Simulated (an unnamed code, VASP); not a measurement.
Two plane-wave programs on Ti

Contents of POSCAR:

```
Ti
1.0
    3.1405000000      0.0000000000      0.0000000000
   -1.5702500000      2.7197527806      0.0000000000
    0.0000000000      0.0000000000      4.4529000000
Ti
2
Direct
    0.3333333333      0.6666666667      0.2500000000
    0.6666666667      0.3333333333      0.7500000000
```

The input INCAR.step1:

```
ALGO = Normal ; EDIFF = 1E-4
ENCUT = 520 ; GGA = PE
ISMEAR = 1 ; LASPH = True
LCHARG = False ; LREAL = False
LWAVE = True ; NBANDS = 19
NELM = 60 ; PREC = Accurate
SIGMA = 0.05
```

Contents of INCAR.step2:

```
ALGO = Normal ; EDIFF = 1E-7
ENCUT = 520 ; ISIF = 2
ISMEAR = 1 ; ISTART = 1
LASPH = True ; LCHARG = False
LMIXTAU = True ; LREAL = False
LWAVE = False ; METAGGA = R2SCAN
NBANDS = 19 ; NELM = 60
PREC = Accurate ; SIGMA = 0.05
```

The input KPOINTS:

```
k-points
0
Gamma
  18 18 10
```

Input for the unnamed code:

```yaml
crystal:
  lattice:
    - [3.1405, 0.0, 0.0]
    - [-1.57025, 2.7197527806, 0.0]
    - [0.0, 0.0, 4.4529]
  atoms:
    - { symbol: Ti, position: [0.3333333333, 0.6666666667, 0.25] }
    - { symbol: Ti, position: [0.6666666667, 0.3333333333, 0.75] }
basis:
  ecutwfc: 520.0
kpoints:
  mp_grid: { grid: [18, 18, 10] }
hamiltonian:
  xc: r2scan
scf:
  occupations: { method: cold, width: 0.05 }
output:
  forces: true
  stress: true
  eigenvalues: true
```

Alike in both runs: task single point; functional r2SCAN; k mesh 18 × 18 × 10; no spin polarisation.

|  | VASP | unnamed code |
| --- | --- | --- |
| version | VASP 6.6.1 | unnamed code |
| potentials or method | VASP PAW PBE potentials, release 64 (Ti_sv) | scalar-relativistic, plane waves, PAW |
| plane-wave cutoff (eV) | 520 | 520 |
| occupations | methfessel-paxton of order 1, width 0.05 eV | cold, width 0.05 eV |
| valence electrons in the cell | 24 | 24 |

The unnamed code gave:

* gap on the k mesh at the Fermi level (eV): none
* pressure (GPa): -9.1
* traceless stress, the component that is largest in VASP (GPa): 6.70

Question: What did VASP give for the same quantities?

Answer: gap on the k mesh at the Fermi level (eV): none; pressure (GPa): -8.8; traceless stress, the component that is largest in VASP (GPa): 6.70.

VASP's potentials were made for PBE, not for r2SCAN. A gap of «none» marks a metal or a gap that the smearing closes.

Cost of the runs:

|  | unnamed code | VASP |
| --- | --- | --- |
| wall time | 14 s | not given |
| run on | 1 thread | 1 core |
| processor | Arm Neoverse V2 | Intel Xeon Platinum 8488C (Sapphire Rapids) |
| launch command | `dft run input.yaml --threads 1 --pin off --max-ram 2048MiB --backend cpu --events-out ev --progress --plain --runs-dir out` | `mpirun -np 1 vasp_std > vasp.out` |

Each time is that of a single run on a host shared with other jobs, which can slow it. A time includes anything else that the run computed. The unnamed code was a development build. These times show the scale of the cost.
